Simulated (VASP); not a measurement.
Crystal: NiO.

```
CELL_PARAMETERS angstrom
0.00000 2.08590 2.08590
2.08590 0.00000 2.08590
2.08590 2.08590 0.00000
ATOMIC_POSITIONS crystal
Ni 0.00000 0.00000 0.00000
O 0.50000 0.50000 0.50000
```

Base run:

- Program: VASP 6.6.1
- Functional: HSE06
- Potentials or basis: VASP PAW PBE potentials, release 64 (Ni, O)
- Cutoff: 520 eV
- k mesh: 8 × 8 × 8
- Occupations: fermi-dirac, width 0.05 eV
- Spin: collinear spin, ferromagnetic start
- Starting moments: [1.0, 0.0] μB

Its results: band gap on the k mesh 2.96 eV (least direct gap 4.08 eV); pressure 3.7 GPa; net moment 2.00 μB per cell; site moments Ni +1.74; O +0.23 μB.

Problem. The run is repeated on the same cell with these changes: functional from HSE06 to PBE0; further incar settings from ALGO = Normal; EDIFF = 1e-07; NBANDS = 19 to ALGO = Normal; EDIFF = 1e-06; NBANDS = 19. What comes out?

Solution. Band gap on the k mesh 3.73 eV (least direct gap 4.87 eV); pressure 3.7 GPa; net moment 2.00 μB per cell; site moments Ni +1.74; O +0.23 μB.

Caveats: the cell stands under pressure; the PAW data sets were made with another functional, which shifts forces and pressure a little; a cell with one magnetic atom can't hold antiferromagnetic order, which such compounds often take.

A k mesh can miss the band edges.

Wall times with 2 atoms in the input: PBE0 single point, 72 min; HSE06 single point, 2 h. They ran on 4 MPI ranks of Intel Xeon Platinum 8259CL (Skylake/Cascade Lake). Launch command: `mpirun -np 4 vasp_std > vasp.out`. The times give a sense of scale, and aren't a controlled comparison. The hosts were shared with other jobs.
